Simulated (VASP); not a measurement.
# KPrI4 in VASP: a series of runs

The runs below take KPrI4 through single point, with PBE.

All numbers are computed with VASP 6.6.1; they aren't measurements. Logs are shortened: lines on timing, memory, paths and dates and some standing lists are left out, and cuts for length are marked.

## Step 1: The cell of the first run

Symmetry: P4mm, No. 99, tetragonal system. The conventional cell has a = 8.020 Å, b = 8.020 Å, c = 5.022 Å, α = 90.00°, β = 90.00°, γ = 90.00°. Within 4.6 Å of K (site symmetry 4mm) lie 8 I at 3.48 Å. Pr (site symmetry 4mm) has 8 I at 4.32 Å and 2 Pr at 5.02 Å within 5.7 Å. Within 4.4 Å of I (site symmetry m) lie 3 I at 3.19 to 3.41 Å and 2 K at 3.48 Å and 2 Pr at 4.32 Å.

The cell was generated, and may not be a known phase.

## Step 2: Single point, PBE

INCAR

```
SYSTEM = KPrI4
PREC = Accurate ; ENCUT = 500
EDIFF = 1E-6 ; ISMEAR = 0
SIGMA = 0.15 ; LREAL = .FALSE.
LASPH = .TRUE. ; NELM = 200
ALGO = Normal ; ISIF = 2
LWAVE = .FALSE. ; LCHARG = .TRUE.
GGA = PE ; LELF = .TRUE.
LVHAR = .TRUE. ; NBANDS = 33
GGA_COMPAT = .FALSE. ; LMAXMIX = 6
```

KPOINTS

```
Automatic mesh
0
G
  2 2 3
  0 0 0
```

POSCAR

```
KPrI4
1.0
    8.0200067951      0.0000000000      0.0000000000
    0.0000000000      8.0200067951      0.0000000000
    0.0000000000      0.0000000000      5.0215986213
K Pr I
1 1 4
Direct
    0.5000000000      0.5000000000      0.7332212362
    0.0000000000      0.0000000000      0.2312812475
    0.1989160470      0.5000000000      0.2335280341
    0.8010839530      0.5000000000      0.2335280341
    0.5000000000      0.1989160470      0.2335280341
    0.5000000000      0.8010839530      0.2335280341
```

Potentials or basis: VASP PAW PBE potentials, release 64 (K_sv, Pr_3, I), 4f in core.

Command:

```sh
$ cat potpaw_PBE.64/K_sv/POTCAR potpaw_PBE.64/Pr_3/POTCAR potpaw_PBE.64/I/POTCAR > POTCAR
$ mpirun -np 1 vasp_std > vasp.out
```

OUTCAR:

```text
SYSTEM = KPrI4
   PREC = Accurate
   ENCUT = 500
   EDIFF = 1E-6
   ISMEAR = 0
   LREAL = .FALSE.
   LASPH = .TRUE.
   NELM = 200
   ISIF = 2
   GGA = PE

 ion  position               nearest neighbor table
   1  0.500  0.500  0.733-   3 3.48   4 3.48   5 3.48   6 3.48   3 3.48   4 3.48   5 3.48   6 3.48

   2  0.000  0.000  0.231-
   3  0.199  0.500  0.234-   4 3.19   5 3.41   6 3.41   1 3.48   1 3.48
   4  0.801  0.500  0.234-   3 3.19   5 3.41   6 3.41   1 3.48   1 3.48
   5  0.500  0.199  0.234-   6 3.19   4 3.41   3 3.41   1 3.48   1 3.48
   6  0.500  0.801  0.234-   5 3.19   4 3.41   3 3.41   1 3.48   1 3.48

  LATTYP: Found a simple tetragonal cell.
 ALAT       =     8.0200067951
 C/A-ratio  =     0.6261339609

  Lattice vectors:

 A1 = (   8.0200067951,   0.0000000000,   0.0000000000)
 A2 = (   0.0000000000,   8.0200067951,   0.0000000000)
 A3 = (   0.0000000000,   0.0000000000,   5.0215986213)

Analysis of symmetry for initial positions (statically):
=====================================================================
 Subroutine PRICEL returns:
 Original cell was already a primitive cell.

 Routine SETGRP: Setting up the symmetry group for a
 simple tetragonal supercell.

 Subroutine GETGRP returns: Found  8 space group operations
 (whereof  8 operations were pure point group operations)
 out of a pool of 16 trial point group operations.

The static configuration has the point symmetry C_4v.

Analysis of symmetry for dynamics (positions and initial velocities):
=====================================================================
 Subroutine PRICEL returns:
 Original cell was already a primitive cell.

 Routine SETGRP: Setting up the symmetry group for a
 simple tetragonal supercell.

 Subroutine GETGRP returns: Found  8 space group operations
 (whereof  8 operations were pure point group operations)
 out of a pool of 16 trial point group operations.

The dynamic configuration has the point symmetry C_4v.

 Subroutine INISYM returns: Found  8 space group operations
 (whereof  8 operations are pure point group operations),
 and found     1 'primitive' translations

----------------------------------------------------------------------------------------

                                     Primitive cell

  volume of cell :     322.9918

  direct lattice vectors                    reciprocal lattice vectors
     8.020006795  0.000000000  0.000000000     0.124688174  0.000000000  0.000000000
     0.000000000  8.020006795  0.000000000     0.000000000  0.124688174  0.000000000
     0.000000000  0.000000000  5.021598621     0.000000000  0.000000000  0.199139771

  length of vectors
     8.020006795  8.020006795  5.021598621     0.124688174  0.124688174  0.199139771

  position of ions in fractional coordinates (direct lattice)
     0.500000000  0.500000000  0.733221236
     0.000000000  0.000000000  0.231281248
     0.198916047  0.500000000  0.233528034
     0.801083953  0.500000000  0.233528034
     0.500000000  0.198916047  0.233528034
     0.500000000  0.801083953  0.233528034

  ion indices of the primitive-cell ions
   primitive index   ion index
                 1           1
                 2           2
                 3           3
                 4           4
                 5           5
                 6           6

----------------------------------------------------------------------------------------

 KPOINTS: Automatic mesh

Automatic generation of k-mesh.
 Grid dimensions read from file:
 generate k-points for:    2    2    3

 Generating k-lattice:

  Cartesian coordinates                     Fractional coordinates (reciprocal lattice)
     0.062344087  0.000000000  0.000000000     0.500000000  0.000000000  0.000000000
     0.000000000  0.062344087  0.000000000     0.000000000  0.500000000  0.000000000
     0.000000000  0.000000000  0.066379924     0.000000000  0.000000000  0.333333333

  Length of vectors
     0.062344087  0.062344087  0.066379924

  Shift w.r.t. Gamma in fractional coordinates (k-lattice)
     0.000000000  0.000000000  0.000000000

 Subroutine IBZKPT returns following result:
 ===========================================

 Found      6 irreducible k-points:

 Following reciprocal coordinates:
            Coordinates               Weight
  0.000000  0.000000  0.000000      1.000000
  0.500000  0.000000  0.000000      2.000000
  0.500000  0.500000  0.000000      1.000000
  0.000000  0.000000  0.333333      2.000000
  0.500000  0.000000  0.333333      4.000000
  0.500000  0.500000  0.333333      2.000000
   k-points           NKPTS =      6   k-points in BZ     NKDIM =      6   number of bands    NBANDS=     33
   number of dos      NEDOS =    301   number of ions     NIONS =      6
   total plane-waves  NPLWV = 144000
   dimension x,y,z NGX =    60 NGY =   60 NGZ =   40
   dimension x,y,z NGXF=   120 NGYF=  120 NGZF=   80
   ions per type =               1   1   4
   NGX,Y,Z   is equivalent  to a cutoff of  12.44, 12.44, 13.24 a.u.
   NGXF,Y,Z  is equivalent  to a cutoff of  24.87, 24.87, 26.48 a.u.
 SYSTEM =  KPrI4
   PREC   = accura    normal or accurate (medium, high low for compatibility)
   ISTART =      0    job   : 0-new  1-cont  2-samecut
   ICHARG =      2    charge: 1-file 2-atom 10-const
   ISPIN  =      1    spin polarized calculation?
   LNONCOLLINEAR =      F non collinear calculations
   LSORBIT =      F    spin-orbit coupling
   LASPH  =      T    aspherical Exc in radial PAW
   ENCUT  =  500.0 eV  36.75 Ry    6.06 a.u.  14.62 14.62  9.16*2*pi/ulx,y,z
   NELM   =    200;   NELMIN=  2; NELMDL= -5     # of ELM steps
   EDIFF  = 0.1E-05   stopping-criterion for ELM
   LREAL  =      F    real-space projection
   EDIFFG = 0.1E-04   stopping-criterion for IOM
   NSW    =      0    number of steps for IOM
   IBRION =     -1    ionic relax: 0-MD 1-quasi-New 2-CG
   NFREE  =      0    steps in history (QN), initial steepest desc. (CG)
   ISIF   =      2    stress and relaxation
   ISYM   =      2    0-nonsym 1-usesym 2-fastsym
   POTIM  = 0.5000    time-step for ionic-motion
   TEBEG  =    0.0;   TEEND  =   0.0 temperature during run
   PSTRESS=    0.0 pullay stress
   NELECT =      48.0000    total number of electrons
   NUPDOWN=      -1.0000    fix difference up-down
   EMIN   =  10.00;   EMAX   =-10.00  energy-range for DOS
   EFERMI =   0.00;   METHOD = LEGACY
   ISMEAR =     0;   SIGMA  =   0.15  broadening in eV -4-tet -1-fermi 0-gaus
   EFERMI_NEDOS =   21; number of points for ismear=-14 and -15
   IALGO  =     38    algorithm
   IMIX   =      4    mixing-type and parameters
     AMIX     =   0.40;   BMIX     =  1.00
     AMIX_MAG =   1.60;   BMIX_MAG =  1.00
  volume/ion in A,a.u.               =      53.83       363.28
  Fermi-wavevector in a.u.,A,eV,Ry     =   0.867144  1.638665 10.230757  0.751939
  Thomas-Fermi vector in A             =   1.985636
   LORBIT       =      0    0 simple, 1 ext, 2 COOP (PROOUT), +10 PAW based schemes
   GGA     = PE    functional components
   LHFCALC =     F    Hartree Fock is set to
   AEXX    =    0.0000 exact exchange contribution
   IVDW    =     0    specifies the selected vdW correction
   LEPSILON=     F    determine dielectric tensor
   LRPA    =     F    only Hartree local field effects (RPA)
 non-spin polarized calculation
 Gauss-broadening in eV      SIGMA  =   0.15
  energy-cutoff  :      500.00
  volume of cell :      322.99
 maximum number of plane-waves:      8216
 NGX is ok and might be reduce to    60

 number of electron      48.0000003 magnetization

 Free energy of the ion-electron system (eV)
  ---------------------------------------------------
  ext. energy  EPLUGINS =         0.00000000
  ---------------------------------------------------
  free energy    TOTEN  =       -12.71100670 eV

  energy without entropy =      -12.59474586  energy(sigma->0) =      -12.65287628

 E-fermi :   1.5057     XC(G=0):  -6.9002

 val. band max:        1.4246306328   @ k =   0.5000   0.0000   0.0000
 cond. band min:       1.5270273173   @ k =   0.5000   0.0000   0.3333
 fundamental gap:      0.1023966846
 Fermi energy:         1.5056605836

 k-point     1 :       0.0000    0.0000    0.0000
  band No.  band energies     occupation
      1     -37.7928      2.00000
      2     -28.2792      2.00000
      3     -19.5860      2.00000
      4     -19.5860      2.00000
      5     -19.5289      2.00000
      6     -11.8680      2.00000
[... 25 lines left out ...]
     32       5.3780      0.00000
     33       5.3780      0.00000

 k-point     2 :       0.5000    0.0000    0.0000
  band No.  band energies     occupation
      1     -37.7928      2.00000
      2     -28.2792      2.00000
      3     -19.5861      2.00000
      4     -19.5859      2.00000
      5     -19.5289      2.00000
      6     -11.9006      2.00000
[... 25 lines left out ...]
     32       5.2176      0.00000
     33       5.7594      0.00000

 k-point     3 :       0.5000    0.5000    0.0000
  band No.  band energies     occupation
      1     -37.7928      2.00000
      2     -28.2792      2.00000
      3     -19.5861      2.00000
      4     -19.5861      2.00000
      5     -19.5289      2.00000
      6     -11.9003      2.00000
[... 25 lines left out ...]
     32       4.5109      0.00000
     33       5.4985      0.00000

 k-point     4 :       0.0000    0.0000    0.3333
  band No.  band energies     occupation
      1     -37.7925      2.00000
      2     -28.2785      2.00000
      3     -19.5850      2.00000
      4     -19.5850      2.00000
      5     -19.5427      2.00000
      6     -12.0397      2.00000
[... 25 lines left out ...]
     32       6.1719      0.00000
     33       6.2263      0.00000

 k-point     5 :       0.5000    0.0000    0.3333
  band No.  band energies     occupation
      1     -37.7925      2.00000
      2     -28.2785      2.00000
      3     -19.5851      2.00000
      4     -19.5849      2.00000
      5     -19.5428      2.00000
      6     -11.9980      2.00000
[... 25 lines left out ...]
     32       4.9257      0.00000
     33       5.8156      0.00000

 k-point     6 :       0.5000    0.5000    0.3333
  band No.  band energies     occupation
      1     -37.7925      2.00000
      2     -28.2785      2.00000
      3     -19.5851      2.00000
      4     -19.5851      2.00000
      5     -19.5427      2.00000
      6     -11.9599      2.00000
[... 25 lines left out ...]
     32       5.5526      0.00000
     33       5.5526      0.00000

------------------------ aborting loop because EDIFF is reached ----------------------------------------

  FORCE on cell =-STRESS in cart. coord.  units (eV):
  Direction    XX          YY          ZZ          XY          YZ          ZX
  --------------------------------------------------------------------------------------
  -------------------------------------------------------------------------------------
  Total        0.2197604      0.2197604     -0.0713633      0.0000000     -0.0000000      0.0000000
  in kB        1.0901056      1.0901056     -0.3539926      0.0000000     -0.0000000      0.0000000
  external PRESSURE =       0.6087395 kB  Pullay stress =       0.0000000 kB

 VOLUME and BASIS-vectors are now :
 -----------------------------------------------------------------------------
  energy-cutoff  :      500.00
  volume of cell :      322.99
      direct lattice vectors                 reciprocal lattice vectors
     8.020006795  0.000000000  0.000000000     0.124688174  0.000000000  0.000000000
     0.000000000  8.020006795  0.000000000     0.000000000  0.124688174  0.000000000
     0.000000000  0.000000000  5.021598621     0.000000000  0.000000000  0.199139771

 POSITION                                       TOTAL-FORCE (eV/Angst)
 -----------------------------------------------------------------------------------
      4.01000      4.01000      3.68194         0.000000     -0.000000      0.004286
      0.00000      0.00000      1.16140         0.000000      0.000000      0.007708
      1.59531      4.01000      1.17268        -0.039995      0.000000     -0.002998
      6.42470      4.01000      1.17268         0.039995     -0.000000     -0.002998
      4.01000      1.59531      1.17268         0.000000     -0.039995     -0.002998
      4.01000      6.42470      1.17268         0.000000      0.039995     -0.002998
 -----------------------------------------------------------------------------------
    total drift:                                0.000000      0.000000      0.000180

  FREE ENERGIE OF THE ION-ELECTRON SYSTEM (eV)
  ---------------------------------------------------
  free  energy   TOTEN  =       -12.7110067008 eV

  energy  without entropy=      -12.5947458580  energy(sigma->0) =      -12.65287628
```

Run time: 60 s. Hardware: 1 thread of Intel Xeon 6975P-C (Granite Rapids), shared host; peak memory 0.38 GiB.

What came out:

| Item | Value |
| --- | --- |
| Free energy | -12.7110 eV |
| Pressure | 0.1 GPa |
| Largest force | 0.040 eV/Å |
| Band gap on the k mesh | zero (bands 24 and 25 overlap by 0.22 eV) |

Forces in eV/Å, atoms in the order of the input:
```
K    0.000  0.000  0.004
Pr   0.000  0.000  0.008
I   -0.040  0.000 -0.003
I    0.040  0.000 -0.003
I    0.000 -0.040 -0.003
I    0.000  0.040 -0.003
```

Levels at points of the mesh, in eV from the Fermi level:
```tsv
k point	band 20	band 21	band 22	band 23	band 24	band 25	band 26	band 27	band 28	band 29
(0.00, 0.00, 0.00)	-1.55	-1.55	-1.06	-0.23	-0.23	-0.14	0.24	0.51	0.55	0.55
(0.50, 0.00, 0.00)	-1.55	-1.19	-0.92	-0.75	-0.30	-0.08	0.38	0.54	0.61	0.96
(0.50, 0.50, 0.00)	-1.69	-1.41	-1.41	-0.94	-0.91	0.24	0.60	0.60	1.02	1.02
```

Caveat: the k points lie up to 0.42 Å⁻¹ apart; spin-orbit coupling is left out, which moves the levels of the heavy elements; the 4f electrons are frozen in the core, so they carry no moment and show no levels; the run has no spin polarisation.

(Continued in part 2 of 2.)

The gap in the log of VASP goes by the Fermi energy; the results here count the filled bands.